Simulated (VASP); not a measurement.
GaAs: single point with PBE

Crystal: GaAs.

```
CELL_PARAMETERS angstrom
7.46434 0.00000 0.00000
-3.73217 6.46430 0.00000
0.00000 0.00000 6.33279
ATOMIC_POSITIONS crystal
Ga 0.01436 0.01585 0.00136
Ga 0.00252 0.00978 0.49370
Ga 0.99595 0.49807 0.99578
Ga 0.98395 0.49062 0.47933
Ga 0.48672 0.99495 0.00259
Ga 0.51166 0.00188 0.49573
Ga 0.50364 0.49771 0.98843
Ga 0.48900 0.50229 0.49589
As 0.16631 0.33417 0.25221
As 0.32617 0.16626 0.75233
As 0.15181 0.82555 0.25858
As 0.32964 0.66134 0.75462
As 0.68179 0.32737 0.24640
As 0.84683 0.16594 0.75806
As 0.67974 0.85578 0.26182
As 0.84491 0.67699 0.75937
```

| Item | Value |
| --- | --- |
| Program | VASP 6.6.1 |
| Task | single point |
| Functional | PBE |
| Potentials or basis | VASP PAW PBE potentials, release 64 (Ga_d, As) |
| Cutoff | 520 eV |
| k mesh | 3 × 3 × 3 |
| Occupations | fermi-dirac, width 0.052 eV |
| Spin | no spin polarisation |
| Dipole correction | no |
| Further INCAR settings | LREAL = Auto; ALGO = Normal; EDIFF = 1e-06; NBANDS = 86 |

```json
{
  "Pressure": "4.2 GPa",
  "Largest force": "1.243 eV/Å",
  "Band gap on the k mesh": "zero (band 72 reaches 5.88 eV, above the bottom of band 73 at 4.95 eV)"
}
```

Forces in eV/Å, atoms in the order of the input:
```
Ga  -0.107 -0.406  0.146
Ga   0.178 -0.133  0.273
Ga   0.201  0.121 -0.258
Ga   0.436  0.266  0.959
Ga   0.142 -0.120 -0.178
Ga  -0.511 -0.029  0.469
Ga   0.062  0.238  0.292
Ga   0.459  0.135 -0.117
As   0.310  0.362 -0.159
As   0.645  0.059 -0.304
As   0.402  0.359 -0.073
As  -0.108  0.219 -0.002
As  -1.216 -0.174 -0.192
As  -0.584  0.114 -0.136
As   0.010 -0.798 -0.471
As  -0.320 -0.213 -0.248
```

Stress tensor (GPa, compression positive):
```
3.23 0.25 0.12
0.25 2.93 0.28
0.12 0.28 6.31
```

Levels at points of the mesh, in eV from the Fermi level:
| k point | band 70 | band 71 | band 72 | band 73 | band 74 | band 75 |
| --- | --- | --- | --- | --- | --- | --- |
| (0.00, 0.00, 0.00) | 0.25 | 0.28 | 0.42 | 0.45 | 1.17 | 1.29 |

Run time: 11 min on 1 thread of Intel(R) Xeon(R) Platinum 8488C (Sapphire Rapids), on a shared host, peak memory 0.49 GiB.

Caveat: forces of over 1 eV/Å act on the atoms, so gaps and moduli don't describe the material at rest.
